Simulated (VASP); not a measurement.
# H23C2NO10 in VASP: a series of runs

H23C2NO10 is run at these levels: LDA; tasks: single point.

Program: VASP 6.6.1. These are calculated values, not measurements. Logs are shortened: lines on timing, memory, paths and dates and some standing lists are left out, and cuts for length are marked.

### Step 1. The cell of the first run

The cell holds a disordered packing, 36 atoms: a = 7.523 Å, b = 7.523 Å, c = 7.523 Å, α = 90.00°, β = 90.00°, γ = 90.00°.

### Step 2. Single point, LDA

File INCAR:

```
SYSTEM = H23C2NO10
PREC     = Accurate       ! precision mode
ENCUT    = 520            ! plane-wave cutoff, eV
EDIFF    = 1E-6           ! SCF threshold, eV
ISMEAR   = -1             ! smearing method
SIGMA    = 0.02           ! smearing width, eV
LREAL    = Auto         
LASPH    = .TRUE.         ! aspherical terms in the spheres
NELM     = 120            ! most SCF steps
ALGO     = Normal         ! electronic algorithm
ISIF     = 2              ! what is computed and relaxed
LWAVE    = .FALSE.        ! write WAVECAR
LCHARG   = .TRUE.         ! write CHGCAR
LELF     = .TRUE.         ! ELF
LVHAR    = .TRUE.       
NBANDS   = 72             ! bands
GGA_COMPAT= .FALSE.
```

File KPOINTS:

```
Automatic mesh
0
G
  1 1 1
  0 0 0
```

File POSCAR:

```
H23C2NO10
1.0
    7.5225990000      0.0000000000      0.0000000000
    0.0000000000      7.5225990000      0.0000000000
    0.0000000000      0.0000000000      7.5225990000
O H C N
10 23 2 1
Direct
    0.0092521215      1.0386835720      0.8168453483
    0.6873422337      0.9167975058      0.5813815146
    0.4556802775     -0.0208039801      0.1613936885
    0.7175977345      0.2261585391      0.0102624106
    0.2156701427      0.3941988666      0.1599580145
    0.2469492259      0.1551192613      0.4109085171
    0.3232393485      0.2615452452      0.8591046791
    0.8605669397      0.9236036641      0.1744211010
    0.8240901848      0.5473773094      0.9399543961
    0.8749901464      0.2085582390      0.5284742680
   -0.0239013139      1.0846384341      0.7007551512
    0.0152606832      0.9030389630      0.8040306282
    0.7526521087      0.9351156429      0.6923670928
    0.5931194791      0.8335417055      0.6077022050
    0.3574695395     -0.0551803971      0.0725547115
    0.5022732170      0.0959774674      0.1260734488
    0.7814453489      0.1097094236      0.0305479529
    0.6225375033      0.2041714572     -0.0818068330
    0.1963018366      0.3595698774      0.0371414188
    0.1151064944      0.4690267287      0.1814931249
    0.1998644352      0.2399835482      0.3076862132
    0.3289820446      0.0690851659      0.3411453940
    0.3133491497      0.3691543308      0.7751842149
    0.2600563981      0.1715231664      0.7869088861
    0.7568261980      0.9452584140      0.2501794925
    0.8961530450      0.8004680297      0.1807088215
    0.7439981847      0.5862202678      0.8384469251
    0.7760748646      0.4343312730      0.9555341179
    0.7566666786      0.1662324417      0.5068992778
    0.9456173325      0.1915162565      0.4264350659
    0.4562917683      0.5675432121      0.2359556850
    0.6907851927      0.5591817402      0.2595911333
    0.5834020928      0.3673464450      0.3006673624
    0.5703348005      0.5047723533      0.3155957137
    0.5355462919      0.5404382182      0.4969027327
    0.4924494845      0.5821924045      0.6396991253
```

Potentials or basis: VASP PAW LDA potentials, release 64 (O, H, C, N).

Launch:

```sh
$ cat potpaw_LDA.64/O/POTCAR potpaw_LDA.64/H/POTCAR potpaw_LDA.64/C/POTCAR potpaw_LDA.64/N/POTCAR > POTCAR
$ mpirun -np 1 vasp_gam > vasp.out
```

OUTCAR:

```text
SYSTEM = H23C2NO10
   PREC = Accurate
   ENCUT = 520
   EDIFF = 1E-6
   ISMEAR = -1
   LREAL = Auto
   LASPH = .TRUE.
   NELM = 120
   ISIF = 2

 ion  position               nearest neighbor table
   1  0.009  0.039  0.817-  11 0.97  12 1.03
   2  0.687  0.917  0.581-  14 0.97  13 0.98
   3  0.456  0.979  0.161-  16 0.98  15 1.03
   4  0.718  0.226  0.010-  18 1.01  17 1.01
   5  0.216  0.394  0.160-  20 0.96  19 0.97
   6  0.247  0.155  0.411-  22 1.04  21 1.07
   7  0.323  0.262  0.859-  24 0.99  23 1.03
   8  0.861  0.924  0.174-  26 0.97  25 0.98
   9  0.824  0.547  0.940-  28 0.93  27 1.02
  10  0.875  0.209  0.528-  30 0.94  29 0.96
  11  0.976  0.085  0.701-   1 0.97
  12  0.015  0.903  0.804-   1 1.03
  13  0.753  0.935  0.692-   2 0.98
  14  0.593  0.834  0.608-   2 0.97
  15  0.357  0.945  0.073-   3 1.03
  16  0.502  0.096  0.126-   3 0.98
[... 15 lines left out ...]
  32  0.691  0.559  0.260-  34 1.08
  33  0.583  0.367  0.301-  34 1.04
  34  0.570  0.505  0.316-  33 1.04  32 1.08  31 1.15  35 1.41
  35  0.536  0.540  0.497-  36 1.17  34 1.41
  36  0.492  0.582  0.640-  35 1.17

  LATTYP: Found a simple cubic cell.
 ALAT       =     7.5225990000

  Lattice vectors:

 A1 = (   7.5225990000,   0.0000000000,   0.0000000000)
 A2 = (   0.0000000000,   7.5225990000,   0.0000000000)
 A3 = (   0.0000000000,   0.0000000000,   7.5225990000)

Analysis of symmetry for initial positions (statically):
=====================================================================
 Subroutine PRICEL returns:
 Original cell was already a primitive cell.

 Routine SETGRP: Setting up the symmetry group for a
 simple cubic supercell.

 Subroutine GETGRP returns: Found  1 space group operations
 (whereof  1 operations were pure point group operations)
 out of a pool of 48 trial point group operations.

The static configuration has the point symmetry C_1 .

Analysis of symmetry for dynamics (positions and initial velocities):
=====================================================================
 Subroutine PRICEL returns:
 Original cell was already a primitive cell.

 Routine SETGRP: Setting up the symmetry group for a
 simple cubic supercell.

 Subroutine GETGRP returns: Found  1 space group operations
 (whereof  1 operations were pure point group operations)
 out of a pool of 48 trial point group operations.

The dynamic configuration has the point symmetry C_1 .

 Subroutine INISYM returns: Found  1 space group operations
 (whereof  1 operations are pure point group operations),
 and found     1 'primitive' translations

----------------------------------------------------------------------------------------

                                     Primitive cell

  volume of cell :     425.7001

  direct lattice vectors                    reciprocal lattice vectors
     7.522599000  0.000000000  0.000000000     0.132932780  0.000000000  0.000000000
     0.000000000  7.522599000  0.000000000     0.000000000  0.132932780  0.000000000
     0.000000000  0.000000000  7.522599000     0.000000000  0.000000000  0.132932780

  length of vectors
     7.522599000  7.522599000  7.522599000     0.132932780  0.132932780  0.132932780

  position of ions in fractional coordinates (direct lattice)
     0.009252121  0.038683572  0.816845348
     0.687342234  0.916797506  0.581381515
     0.455680278  0.979196020  0.161393688
     0.717597735  0.226158539  0.010262411
     0.215670143  0.394198867  0.159958014
     0.246949226  0.155119261  0.410908517
[... 28 lines left out ...]
     0.535546292  0.540438218  0.496902733
     0.492449484  0.582192404  0.639699125

  ion indices of the primitive-cell ions
   primitive index   ion index
                 1           1
                 2           2
                 3           3
                 4           4
                 5           5
                 6           6
[... 28 lines left out ...]
                35          35
                36          36

----------------------------------------------------------------------------------------

 KPOINTS: Automatic mesh

Automatic generation of k-mesh.
 Grid dimensions read from file:
 generate k-points for:    1    1    1

 Generating k-lattice:

  Cartesian coordinates                     Fractional coordinates (reciprocal lattice)
     0.132932780  0.000000000  0.000000000     1.000000000  0.000000000  0.000000000
     0.000000000  0.132932780  0.000000000     0.000000000  1.000000000  0.000000000
     0.000000000  0.000000000  0.132932780     0.000000000  0.000000000  1.000000000

  Length of vectors
     0.132932780  0.132932780  0.132932780

  Shift w.r.t. Gamma in fractional coordinates (k-lattice)
     0.000000000  0.000000000  0.000000000

 Subroutine IBZKPT returns following result:
 ===========================================

 Found      1 irreducible k-points:

 Following reciprocal coordinates:
            Coordinates               Weight
  0.000000  0.000000  0.000000      1.000000
   k-points           NKPTS =      1   k-points in BZ     NKDIM =      1   number of bands    NBANDS=     72
   number of dos      NEDOS =    301   number of ions     NIONS =     36
   total plane-waves  NPLWV = 175616
   dimension x,y,z NGX =    56 NGY =   56 NGZ =   56
   dimension x,y,z NGXF=   112 NGYF=  112 NGZF=  112
   ions per type =              10  23   2   1
   NGX,Y,Z   is equivalent  to a cutoff of  12.38, 12.38, 12.38 a.u.
   NGXF,Y,Z  is equivalent  to a cutoff of  24.75, 24.75, 24.75 a.u.
 SYSTEM =  H23C2NO10
   PREC   = accura    normal or accurate (medium, high low for compatibility)
   ISTART =      0    job   : 0-new  1-cont  2-samecut
   ICHARG =      2    charge: 1-file 2-atom 10-const
   ISPIN  =      1    spin polarized calculation?
   LNONCOLLINEAR =      F non collinear calculations
   LSORBIT =      F    spin-orbit coupling
   LASPH  =      T    aspherical Exc in radial PAW
   ENCUT  =  520.0 eV  38.22 Ry    6.18 a.u.  13.99 13.99 13.99*2*pi/ulx,y,z
   NELM   =    120;   NELMIN=  2; NELMDL= -5     # of ELM steps
   EDIFF  = 0.1E-05   stopping-criterion for ELM
   LREAL  =      T    real-space projection
   EDIFFG = 0.1E-04   stopping-criterion for IOM
   NSW    =      0    number of steps for IOM
   IBRION =     -1    ionic relax: 0-MD 1-quasi-New 2-CG
   NFREE  =      0    steps in history (QN), initial steepest desc. (CG)
   ISIF   =      2    stress and relaxation
   ISYM   =      2    0-nonsym 1-usesym 2-fastsym
   POTIM  = 0.5000    time-step for ionic-motion
   TEBEG  =    0.0;   TEEND  =   0.0 temperature during run
   PSTRESS=    0.0 pullay stress
   NELECT =      96.0000    total number of electrons
   NUPDOWN=      -1.0000    fix difference up-down
   EMIN   =  10.00;   EMAX   =-10.00  energy-range for DOS
   EFERMI =   0.00;   METHOD = LEGACY
   ISMEAR =    -1;   SIGMA  =   0.02  broadening in eV -4-tet -1-fermi 0-gaus
   EFERMI_NEDOS =   21; number of points for ismear=-14 and -15
   IALGO  =     38    algorithm
   IMIX   =      4    mixing-type and parameters
     AMIX     =   0.40;   BMIX     =  1.00
     AMIX_MAG =   1.60;   BMIX_MAG =  1.00
  volume/ion in A,a.u.               =      11.83        79.80
  Fermi-wavevector in a.u.,A,eV,Ry     =   0.996469  1.883054 13.509924  0.992951
  Thomas-Fermi vector in A             =   2.128560
   LORBIT       =      0    0 simple, 1 ext, 2 COOP (PROOUT), +10 PAW based schemes
   GGA     = CA    functional components
   LHFCALC =     F    Hartree Fock is set to
   AEXX    =    0.0000 exact exchange contribution
   IVDW    =     0    specifies the selected vdW correction
   LEPSILON=     F    determine dielectric tensor
   LRPA    =     F    only Hartree local field effects (RPA)
 non-spin polarized calculation
  energy-cutoff  :      520.00
  volume of cell :      425.70
 maximum number of plane-waves:      5730
 NGX is ok and might be reduce to    54

 number of electron      95.9999997 magnetization

 Free energy of the ion-electron system (eV)
  ---------------------------------------------------
  ext. energy  EPLUGINS =         0.00000000
  ---------------------------------------------------
  free energy    TOTEN  =      -191.60159015 eV

  energy without entropy =     -191.60159015  energy(sigma->0) =     -191.60159015

 E-fermi :  -2.7801     XC(G=0):  -6.8103

 val. band max:       -3.3035253542   @ k =   0.0000   0.0000   0.0000
 cond. band min:       0.0964338427   @ k =   0.0000   0.0000   0.0000
 fundamental gap:      3.3999591969
 Fermi energy:        -2.7800931053

 k-point     1 :       0.0000    0.0000    0.0000
  band No.  band energies     occupation
      1     -22.9351      2.00000
      2     -22.7135      2.00000
      3     -22.5845      2.00000
      4     -22.3376      2.00000
      5     -22.3001      2.00000
      6     -22.1969      2.00000
[... 52 lines left out ...]
     59       4.3187      0.00000
     60       4.7171      0.00000
 [bands above 60 left out]

------------------------ aborting loop because EDIFF is reached ----------------------------------------

  FORCE on cell =-STRESS in cart. coord.  units (eV):
  Direction    XX          YY          ZZ          XY          YZ          ZX
  --------------------------------------------------------------------------------------
  -------------------------------------------------------------------------------------
  Total       -4.3703959      0.0247377     -3.4857303      3.9916233      1.5031560     -4.9225909
  in kB      -16.4485503      0.0931036    -13.1189970     15.0229905      5.6573221    -18.5268075
  external PRESSURE =      -9.8248145 kB  Pullay stress =       0.0000000 kB

 VOLUME and BASIS-vectors are now :
 -----------------------------------------------------------------------------
  energy-cutoff  :      520.00
  volume of cell :      425.70
      direct lattice vectors                 reciprocal lattice vectors
     7.522599000  0.000000000  0.000000000     0.132932780  0.000000000  0.000000000
     0.000000000  7.522599000  0.000000000     0.000000000  0.132932780  0.000000000
     0.000000000  0.000000000  7.522599000     0.000000000  0.000000000  0.132932780

 POSITION                                       TOTAL-FORCE (eV/Angst)
 -----------------------------------------------------------------------------------
      0.06960      0.29100      6.14480         0.403779     -2.657329      0.884349
      5.17060      6.89670      4.37350         0.375824      0.578445     -0.293790
      3.42790      7.36610      1.21410        -1.525032     -0.844352     -0.863361
      5.39820      1.70130      0.07720        -1.212432     -1.019142     -0.311593
      1.62240      2.96540      1.20330        -0.005884      0.232958      0.689621
      1.85770      1.16690      3.09110        -0.060610      0.061967     -1.838406
[... 28 lines left out ...]
      4.02870      4.06550      3.73800        -0.155445      0.736793      0.571606
      3.70450      4.37960      4.81220         0.244149     -0.280787     -0.150913
 -----------------------------------------------------------------------------------
    total drift:                                0.010668      0.010867     -0.016757

  FREE ENERGIE OF THE ION-ELECTRON SYSTEM (eV)
  ---------------------------------------------------
  free  energy   TOTEN  =      -191.6015901518 eV

  energy  without entropy=     -191.6015901517  energy(sigma->0) =     -191.60159015
```

It took 28 s on 1 thread of Intel Xeon 8481C, shared host; peak memory 0.32 GiB.

Results:

```
Free energy            : -191.6016 eV
Pressure               : -1.0 GPa
Largest force          : 4.088 eV/Å
Band gap on the k mesh : 3.40 eV
```

Forces on the atoms (eV/Å):
```
O    0.404 -2.657  0.884
O    0.376  0.578 -0.294
O   -1.525 -0.844 -0.863
O   -1.212 -1.019 -0.312
O   -0.006  0.233  0.690
O   -0.061  0.062 -1.838
O   -0.225  1.397 -1.536
O   -0.133  1.224 -0.187
O    0.028  3.685 -1.770
O   -0.091  1.057  1.929
H   -0.381  0.743 -1.358
H    0.015  1.974  0.164
H    0.130  0.087  0.092
H   -0.620 -0.631  0.208
H    1.593  0.802  1.305
H    0.034  0.213 -0.400
H    0.136  0.409 -0.334
H    0.662  0.191  0.645
H    0.553 -0.895 -1.251
H   -0.887  0.787  0.431
H    1.281 -1.111  1.362
H   -1.064  1.009  0.701
H    0.624 -1.187  1.053
H   -0.259 -0.204  0.267
H    0.033 -0.643  0.194
H   -0.247 -0.448 -0.048
H    0.970  0.075  0.992
H   -0.661 -3.479  0.963
H   -0.846 -0.725 -0.161
H    1.320 -0.594 -1.587
H    0.765 -1.006  0.461
H    0.747  0.569  0.072
H   -0.266 -2.142 -0.650
C   -1.277  2.035 -0.248
C   -0.155  0.737  0.572
N    0.244 -0.281 -0.151
```

Stress tensor (GPa, compression positive):
```
-1.64  1.50 -1.85
 1.50  0.01  0.57
-1.85  0.57 -1.31
```

Caveat: the k points lie up to 0.84 Å⁻¹ apart.

### Step 3. Single point, LDA

This run uses another cell than the first one, of 5.84 Å³/atom.

File INCAR:

```
PREC = Accurate
ENCUT = 520
EDIFF = 1E-6
ISMEAR = -1
SIGMA = 0.02
LREAL = Auto
LASPH = T
NELM = 120
ALGO = Normal
ISIF = 2
LWAVE = F
LCHARG = F
NBANDS = 72
GGA_COMPAT = F
```

File KPOINTS:

```
regular mesh
0
Gamma
  1 1 1
```

File POSCAR:

```
H23C2NO10
1.0
    5.9446530000      0.0000000000      0.0000000000
    0.0000000000      5.9446530000      0.0000000000
    0.0000000000      0.0000000000      5.9446530000
O H C N
10 23 2 1
Direct
   -0.0119098625      0.9206592883      0.7677655870
    0.5722117002      1.0306741201      0.6541845252
    0.3644451577     -0.1312271717      0.1099139008
    0.7553174256      0.1884046049      0.0553943182
    0.1377204018      0.5317888193      0.1850907025
    0.2493669521      0.1648540293      0.4510608104
    0.2671139930      0.2584002800      0.9302140932
    0.8673508782      0.8533382857      0.3140469259
    0.8450282969      0.5812618499      0.9066803395
    0.9078746901      0.3100769717      0.6211296101
    0.1119493434      1.0241136026      0.7607845235
    0.0101267475      0.7971869847      0.8741805451
    0.7078966594      0.9193640066      0.6089337763
    0.4349623098      0.9670202786      0.5800170338
    0.2275658478     -0.2237977557      0.1639624718
    0.4441133906     -0.2596282744      0.0450488868
    0.8435984405      0.1309412004     -0.0779692271
    0.6154270064      0.1701529088     -0.0434844557
    0.1742742596      0.4378724881      0.0326175472
   -0.0146350006      0.5761143670      0.1963949788
    0.2368515034      0.3331565358      0.4368463559
    0.3422571511      0.1325056315      0.3039201784
    0.2693008322      0.3154767822      0.7616256155
    0.3106993798      0.1042449408      0.9671380314
    1.0038264639      0.8947872988      0.3917638254
    0.7591023395      0.9913446588      0.2935915688
    0.8020989619      0.5939791608      0.7564949544
    0.8312512101      0.4322708155      0.9584916058
    0.7515493335      0.2725642691      0.6554798068
    0.9692912269      0.2240332615      0.4900033694
    0.4485375345      0.4654771271      0.1744761217
    0.7040949236      0.6231482309      0.2049068297
    0.6537976228      0.3546380251      0.3390273579
    0.5918764308      0.5063710195      0.2866273271
    0.4924761799      0.5843066029      0.5008534560
    0.4049016822      0.5969061609      0.6760865605
```

Potentials or basis: VASP PAW LDA potentials, release 64 (O, H, C, N).

Launch:

```sh
$ cat potpaw_LDA.64/O/POTCAR potpaw_LDA.64/H/POTCAR potpaw_LDA.64/C/POTCAR potpaw_LDA.64/N/POTCAR > POTCAR
$ mpirun -np 1 vasp_gam > vasp.out
```

Wall time 58 s (1 thread of Intel Xeon (Emerald Rapids), shared host); peak memory 0.25 GiB.

Results (log left out):

```
Free energy            : -189.7133 eV
Pressure               : 9.6 GPa
Largest force          : 4.231 eV/Å
Band gap on the k mesh : 4.51 eV
```

Forces in eV/Å, atoms in the order of the input:
```
O   -0.531  0.292 -0.432
O    1.860 -2.100 -0.870
O   -0.588  0.959  0.254
O   -1.367 -0.390 -2.097
O    1.287 -0.397  0.245
O    0.715  0.300 -2.866
O   -0.022  2.049 -3.304
O   -1.678  1.182  0.035
O    0.345  3.190  1.691
O    0.748  0.638 -1.055
H    0.545  0.399 -0.004
H    0.093 -0.617  0.243
H   -1.742  1.784  1.054
H    0.833  0.704  0.626
H    0.392 -0.184 -0.223
H    0.632  0.377 -0.639
H    1.213 -1.000  0.692
H    0.255  0.187  1.254
H   -0.541  0.175  1.790
H   -1.257  0.484  0.017
H   -0.354 -0.331 -0.257
H   -1.231 -0.262  2.000
H    0.377 -1.142  2.495
H    0.283 -1.535  0.185
H    0.400  0.632  0.645
H    1.856 -1.427 -0.464
H   -0.471 -0.148 -2.220
H   -0.429 -2.559  0.609
H   -0.348 -0.753 -0.635
H   -0.625  0.147  0.631
H    0.505  0.034  0.247
H    0.206  0.116  0.144
H    1.705 -2.469  0.535
C   -3.380  2.061  1.491
C    0.147 -0.622 -1.202
N    0.169  0.227 -0.619
```

Stress tensor (GPa, compression positive):
```
11.90  1.77  3.50
 1.77 13.24 -1.50
 3.50 -1.50  3.73
```

Levels at points of the mesh, in eV from the valence-band top:
```
           k point  band 45  band 46  band 47  band 48  band 49  band 50  band 51  band 52
(0.00, 0.00, 0.00)    -0.52    -0.30    -0.13     0.00     4.51     5.43     5.75     7.51
```

Caveat: the k points lie up to 1.06 Å⁻¹ apart; the atoms stand as in a frame of molecular dynamics.
